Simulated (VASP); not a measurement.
Set up this calculation in VASP 6.6.1, as the native input.

| Item | Value |
| --- | --- |
| Task | single point |
| Functional | PBE |
| Potentials or basis | VASP PAW PBE potentials, release 64 (Al, B, P) |
| Cutoff | 500 eV |
| k mesh | 4 × 2 × 3 |
| Occupations | gaussian, width 0.2 eV |
| Spin | no spin polarisation |
| Dipole correction | no |
| Further INCAR settings | ALGO = Normal; EDIFF = 1e-06; NBANDS = 26 |

The structure of Al3BP4 lies in POSCAR:

```
Al3BP4
1.0
    3.7107380713      0.0000000000      0.0000000000
    0.0000000000      7.5039087592      0.0000000000
    0.0000000000      0.0000000000      5.2917843808
Al B P
3 1 4
Direct
    0.0000000000      0.2694424757      1.0017175843
    0.5000000000      0.0000000000      0.4970208851
    0.0000000000      0.7305575243      1.0017175843
    0.5000000000      0.5000000000      0.5112254017
    0.5000000000      0.2794818354      0.7270690689
    0.0000000000      0.0000000000      0.2271637677
    0.5000000000      0.7205181646      0.7270690689
    0.0000000000      0.5000000000      0.3070176190
```

The cell was generated, and may not be a known phase.

One way to write it, as run:

INCAR

```
SYSTEM = Al3BP4
PREC = Accurate
ENCUT = 500
EDIFF = 1E-6
ISMEAR = 0
SIGMA = 0.2
LREAL = .FALSE.
LASPH = .TRUE.
NELM = 120
ALGO = Normal
ISIF = 2
LWAVE = .FALSE.
LCHARG = .FALSE.
GGA = PE
NBANDS = 26
GGA_COMPAT = .FALSE.
```

KPOINTS

```
Automatic mesh
0
G
  4 2 3
  0 0 0
```

Potentials or basis: VASP PAW PBE potentials, release 64 (Al, B, P).

The run is started by

```bash
$ cat potpaw_PBE.64/Al/POTCAR potpaw_PBE.64/B/POTCAR potpaw_PBE.64/P/POTCAR > POTCAR
$ mpirun -np 1 vasp_std > vasp.out
```

Results of the run:

```json
{
 "Pressure": "-0.1 GPa",
 "Largest force": "0.032 eV/Å",
 "Band gap on the k mesh": "0.96 eV"
}
```

Caveat: the k points lie up to 0.42 Å⁻¹ apart.

It took 47 s on 1 thread of Intel Xeon 8481C (shared host), peak memory 0.24 GiB.
